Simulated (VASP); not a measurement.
# ZrS2 in VASP: single point with PBE+D3(BJ)

Aim: the single point of ZrS2 with PBE+D3(BJ).

All numbers are computed with VASP 6.6.1; they aren't measurements. Logs are shortened: lines on timing, memory, paths and dates and some standing lists are left out, and cuts for length are marked.

## 1. The cell of the first run

The cell holds a slab with vacuum, 3 atoms: a = 3.701 Å, b = 3.701 Å, c = 24.260 Å, α = 90.00°, β = 90.00°, γ = 120.00°.

## 2. Single point, PBE+D3(BJ)

INCAR reads:

```
SYSTEM = ZrS2
ALGO     = Normal         ! electronic algorithm
DIPOL    = 0.5 0.5 0.372
EDIFF    = 1E-6           ! SCF threshold, eV
ENCUT    = 400            ! plane-wave cutoff, eV
GGA      = PE             ! functional
GGA_COMPAT= .FALSE.      
IDIPOL   = 3            
ISIF     = 2              ! what is computed and relaxed
ISMEAR   = 0              ! smearing method
IVDW     = 12             ! dispersion correction
LASPH    = .TRUE.         ! aspherical terms in the spheres
LCHARG   = .TRUE.         ! write CHGCAR
LDIPOL   = .TRUE.       
LELF     = .TRUE.         ! ELF
LREAL    = .FALSE.        ! projectors in reciprocal space
LVACPOTAV= .TRUE.       
LVHAR    = .TRUE.       
LWAVE    = .FALSE.        ! write WAVECAR
NBANDS   = 19             ! bands
NELM     = 120            ! most SCF steps
NELMDL   = -8           
PREC     = Accurate       ! precision mode
SIGMA    = 0.04           ! smearing width, eV
```

KPOINTS reads:

```
k-points
0
G
  12 12 1
  0 0 0
```

POSCAR reads:

```
ZrS2
1.0
    3.7014911118      0.0000000000      0.0000000000
   -1.8507455559      3.2055853347      0.0000000000
    0.0000000000      0.0000000000     24.2600000000
S Zr
2 1
Direct
    0.3333333333      0.6666666667      0.3133685953
    0.6666666667      0.3333333333      0.4313558341
    0.0000000000      0.0000000000      0.3724328074
```

Potentials or basis: VASP PAW PBE potentials, release 64 (S, Zr_sv).

Launch:

```bash
$ cat potpaw_PBE.64/S/POTCAR potpaw_PBE.64/Zr_sv/POTCAR > POTCAR
$ mpirun -np 1 vasp_std > vasp.out
```

OUTCAR:

```text
SYSTEM = ZrS2
   EDIFF = 1E-6
   ENCUT = 400
   GGA = PE
   ISIF = 2
   ISMEAR = 0
   IVDW = 12
   LASPH = .TRUE.
   LREAL = .FALSE.
   NELM = 120
   NELMDL = -8
   PREC = Accurate
 IVDW          = 12

 ion  position               nearest neighbor table
   1  0.333  0.667  0.313-   3 2.57   3 2.57   3 2.57
   2  0.667  0.333  0.431-   3 2.57   3 2.57   3 2.57
   3  0.000  0.000  0.372-   2 2.57   2 2.57   2 2.57   1 2.57   1 2.57   1 2.57

  LATTYP: Found a hexagonal cell.
 ALAT       =     3.7014911118
 C/A-ratio  =     6.5541154273

  Lattice vectors:

 A1 = (   3.7014911118,   0.0000000000,   0.0000000000)
 A2 = (  -1.8507455559,   3.2055853347,   0.0000000000)
 A3 = (   0.0000000000,   0.0000000000,  24.2600000000)

Analysis of symmetry for initial positions (statically):
=====================================================================
 Subroutine PRICEL returns:
 Original cell was already a primitive cell.

 Routine SETGRP: Setting up the symmetry group for a
 hexagonal supercell.

 Subroutine GETGRP returns: Found  6 space group operations
 (whereof  6 operations were pure point group operations)
 out of a pool of 24 trial point group operations.

The static configuration has the point symmetry C_3v.

Analysis of symmetry for dynamics (positions and initial velocities):
=====================================================================
 Subroutine PRICEL returns:
 Original cell was already a primitive cell.

 Routine SETGRP: Setting up the symmetry group for a
 hexagonal supercell.

 Subroutine GETGRP returns: Found  6 space group operations
 (whereof  6 operations were pure point group operations)
 out of a pool of 24 trial point group operations.

The dynamic configuration has the point symmetry C_3v.

 Subroutine INISYM returns: Found  6 space group operations
 (whereof  6 operations are pure point group operations),
 and found     1 'primitive' translations

----------------------------------------------------------------------------------------

                                     Primitive cell

  volume of cell :     287.8557

  direct lattice vectors                    reciprocal lattice vectors
     3.701491112  0.000000000  0.000000000     0.270161394  0.155977754  0.000000000
    -1.850745556  3.205585335  0.000000000     0.000000000  0.311955508  0.000000000
     0.000000000  0.000000000 24.260000000     0.000000000  0.000000000  0.041220115

  length of vectors
     3.701491112  3.701491112 24.260000000     0.311955508  0.311955508  0.041220115

  position of ions in fractional coordinates (direct lattice)
     0.333333333  0.666666667  0.313368595
     0.666666667  0.333333333  0.431355834
     0.000000000  0.000000000  0.372432807

  ion indices of the primitive-cell ions
   primitive index   ion index
                 1           1
                 2           2
                 3           3

----------------------------------------------------------------------------------------

 KPOINTS: k-points

Automatic generation of k-mesh.
 Grid dimensions read from file:
 generate k-points for:   12   12    1

 Generating k-lattice:

  Cartesian coordinates                     Fractional coordinates (reciprocal lattice)
     0.022513450  0.012998146  0.000000000     0.083333333  0.000000000  0.000000000
     0.000000000  0.025996292  0.000000000     0.000000000  0.083333333  0.000000000
     0.000000000  0.000000000  0.041220115     0.000000000  0.000000000  1.000000000

  Length of vectors
     0.025996292  0.025996292  0.041220115

  Shift w.r.t. Gamma in fractional coordinates (k-lattice)
     0.000000000  0.000000000  0.000000000

 Subroutine IBZKPT returns following result:
 ===========================================

 Found     19 irreducible k-points:

 Following reciprocal coordinates:
            Coordinates               Weight
  0.000000  0.000000  0.000000      1.000000
  0.083333 -0.000000  0.000000      6.000000
  0.166667 -0.000000  0.000000      6.000000
  0.250000  0.000000  0.000000      6.000000
  0.333333  0.000000  0.000000      6.000000
  0.416667  0.000000  0.000000      6.000000
[... 11 lines left out ...]
  0.333333  0.250000  0.000000     12.000000
  0.333333  0.333333  0.000000      2.000000
   k-points           NKPTS =     19   k-points in BZ     NKDIM =     19   number of bands    NBANDS=     19
   number of dos      NEDOS =    301   number of ions     NIONS =      3
   total plane-waves  NPLWV =  92160
   dimension x,y,z NGX =    24 NGY =   24 NGZ =  160
   dimension x,y,z NGXF=    48 NGYF=   48 NGZF=  320
   ions per type =               2   1
   NGX,Y,Z   is equivalent  to a cutoff of  10.78, 10.78, 10.96 a.u.
   NGXF,Y,Z  is equivalent  to a cutoff of  21.56, 21.56, 21.93 a.u.
 SYSTEM =  ZrS2
   PREC   = accura    normal or accurate (medium, high low for compatibility)
   ISTART =      0    job   : 0-new  1-cont  2-samecut
   ICHARG =      2    charge: 1-file 2-atom 10-const
   ISPIN  =      1    spin polarized calculation?
   LNONCOLLINEAR =      F non collinear calculations
   LSORBIT =      F    spin-orbit coupling
   LASPH  =      T    aspherical Exc in radial PAW
   ENCUT  =  400.0 eV  29.40 Ry    5.42 a.u.   6.04  6.04 39.56*2*pi/ulx,y,z
   NELM   =    120;   NELMIN=  2; NELMDL= -8     # of ELM steps
   EDIFF  = 0.1E-05   stopping-criterion for ELM
   LREAL  =      F    real-space projection
   EDIFFG = 0.1E-04   stopping-criterion for IOM
   NSW    =      0    number of steps for IOM
   IBRION =     -1    ionic relax: 0-MD 1-quasi-New 2-CG
   NFREE  =      0    steps in history (QN), initial steepest desc. (CG)
   ISIF   =      2    stress and relaxation
   ISYM   =      2    0-nonsym 1-usesym 2-fastsym
   POTIM  = 0.5000    time-step for ionic-motion
   TEBEG  =    0.0;   TEEND  =   0.0 temperature during run
   PSTRESS=    0.0 pullay stress
   NELECT =      24.0000    total number of electrons
   NUPDOWN=      -1.0000    fix difference up-down
   EMIN   =  10.00;   EMAX   =-10.00  energy-range for DOS
   EFERMI =   0.00;   METHOD = LEGACY
   ISMEAR =     0;   SIGMA  =   0.04  broadening in eV -4-tet -1-fermi 0-gaus
   EFERMI_NEDOS =   21; number of points for ismear=-14 and -15
   IALGO  =     38    algorithm
   IMIX   =      4    mixing-type and parameters
     AMIX     =   0.40;   BMIX     =  1.00
     AMIX_MAG =   1.60;   BMIX_MAG =  1.00
  volume/ion in A,a.u.               =      95.95       647.52
  Fermi-wavevector in a.u.,A,eV,Ry     =   0.715188  1.351510  6.959299  0.511494
  Thomas-Fermi vector in A             =   1.803284
   LORBIT       =      0    0 simple, 1 ext, 2 COOP (PROOUT), +10 PAW based schemes
   GGA     = PE    functional components
   LHFCALC =     F    Hartree Fock is set to
   AEXX    =    0.0000 exact exchange contribution
   IVDW    =    12    specifies the selected vdW correction
   LEPSILON=     F    determine dielectric tensor
   LRPA    =     F    only Hartree local field effects (RPA)
 non-spin polarized calculation
 Gauss-broadening in eV      SIGMA  =   0.04
  energy-cutoff  :      400.00
  volume of cell :      287.86
 maximum number of plane-waves:      5304
   NGX = 13   NGY = 13   NGZ = 79

 number of electron      24.0000001 magnetization

 dipolmoment           0.000000      0.000000     -0.000711 electrons x Angstroem

 Free energy of the ion-electron system (eV)
  ---------------------------------------------------
  ext. energy  EPLUGINS =         0.00000000
  ---------------------------------------------------
  free energy    TOTEN  =       -21.43110518 eV

  energy without entropy =      -21.43110518  energy(sigma->0) =      -21.43110518

 E-fermi :  -3.5901     XC(G=0):  -2.6875

 val. band max:       -3.8934754974   @ k =   0.0000   0.0000   0.0000
 cond. band min:      -2.6187626987   @ k =   0.5000   0.0000   0.0000
 fundamental gap:      1.2747127986
 Fermi energy:        -3.5901211281

 k-point     1 :       0.0000    0.0000    0.0000
  band No.  band energies     occupation
      1     -52.7663      2.00000
      2     -30.8220      2.00000
      3     -30.6743      2.00000
      4     -30.6743      2.00000
      5     -16.2027      2.00000
      6     -15.0401      2.00000
[... 11 lines left out ...]
     18       1.6730      0.00000
     19       2.1993      0.00000

 k-point     2 :       0.0833   -0.0000    0.0000
  band No.  band energies     occupation
      1     -52.7652      2.00000
      2     -30.8185      2.00000
      3     -30.6907      2.00000
      4     -30.6778      2.00000
      5     -16.1342      2.00000
      6     -15.0526      2.00000
[... 11 lines left out ...]
     18       1.8745      0.00000
     19       2.3473      0.00000

 k-point     3 :       0.1667   -0.0000    0.0000
  band No.  band energies     occupation
      1     -52.7621      2.00000
      2     -30.8091      2.00000
      3     -30.7352      2.00000
      4     -30.6874      2.00000
      5     -15.9435      2.00000
      6     -15.0852      2.00000
[... 11 lines left out ...]
     18       2.3544      0.00000
     19       2.7067      0.00000

 k-point     4 :       0.2500    0.0000    0.0000
  band No.  band energies     occupation
      1     -52.7579      2.00000
      2     -30.8008      2.00000
      3     -30.7905      2.00000
      4     -30.7004      2.00000
      5     -15.6803      2.00000
      6     -15.1184      2.00000
[... 297 lines left out ...]
     18       4.1486      0.00000
     19       4.3192      0.00000

 k-point    18 :       0.3333    0.2500    0.0000
  band No.  band energies     occupation
      1     -52.7480      2.00000
      2     -30.8685      2.00000
      3     -30.7987      2.00000
      4     -30.7649      2.00000
      5     -15.1589      2.00000
      6     -15.0202      2.00000
[... 11 lines left out ...]
     18       4.3226      0.00000
     19       4.6512      0.00000

 k-point    19 :       0.3333    0.3333    0.0000
  band No.  band energies     occupation
      1     -52.7475      2.00000
      2     -30.8386      2.00000
      3     -30.8383      2.00000
      4     -30.7635      2.00000
      5     -15.0773      2.00000
      6     -15.0656      2.00000
[... 11 lines left out ...]
     18       4.8250      0.00000
     19       5.1704      0.00000

------------------------ aborting loop because EDIFF is reached ----------------------------------------

 vacuum level on the upper side and lower side of the slab       (xc-potential included)        -0.110        -0.100

 Edisp (eV)   -0.71818

 E8    (eV) :    -0.3258

  FORCE on cell =-STRESS in cart. coord.  units (eV):
  Direction    XX          YY          ZZ          XY          YZ          ZX
  --------------------------------------------------------------------------------------
  -------------------------------------------------------------------------------------
  Total      -0.92966    -0.92966     0.06380    -0.00000     0.00000     0.00000
  in kB      -5.17438    -5.17438     0.35511    -0.00000     0.00000     0.00000
  external pressure =       -3.33 kB  Pullay stress =        0.00 kB

 VOLUME and BASIS-vectors are now :
 -----------------------------------------------------------------------------
  energy-cutoff  :      400.00
  volume of cell :      287.86
      direct lattice vectors                 reciprocal lattice vectors
     3.701491112  0.000000000  0.000000000     0.270161394  0.155977754  0.000000000
    -1.850745556  3.205585335  0.000000000     0.000000000  0.311955508  0.000000000
     0.000000000  0.000000000 24.260000000     0.000000000  0.000000000  0.041220115

 POSITION                                       TOTAL-FORCE (eV/Angst)
 -----------------------------------------------------------------------------------
     -0.00000      2.13706      7.60232        -0.000000      0.000000     -0.025072
      1.85075      1.06853     10.46469         0.000000     -0.000000      0.051113
      0.00000      0.00000      9.03522         0.000000      0.000000     -0.026041
 -----------------------------------------------------------------------------------
    total drift:                               -0.000000     -0.000000     -0.000180

  FREE ENERGIE OF THE ION-ELECTRON SYSTEM (eV)
  ---------------------------------------------------
  free  energy   TOTEN  =       -22.1492814455 eV

  energy  without entropy=      -22.1492814455  energy(sigma->0) =      -22.14928145

 vacuum level on the upper side and lower side of the slab         2.589         2.600
```

It took 2.8 min on 1 thread of Intel Xeon 8259CL, shared host; peak memory 0.32 GiB.

What came out:

| Property | Result |
| --- | --- |
| Free energy | -22.1493 eV |
| Largest force | 0.051 eV/Å |
| Band gap on the k mesh | 1.27 eV (least direct gap 1.70 eV) |
| Dispersion energy per atom | -0.239 eV |
| Ionisation potential of the upper face | 6.48 eV |

Forces in eV/Å, atoms in the order of the input:
```
S    0.000  0.000 -0.025
S    0.000  0.000  0.051
Zr   0.000  0.000 -0.026
```
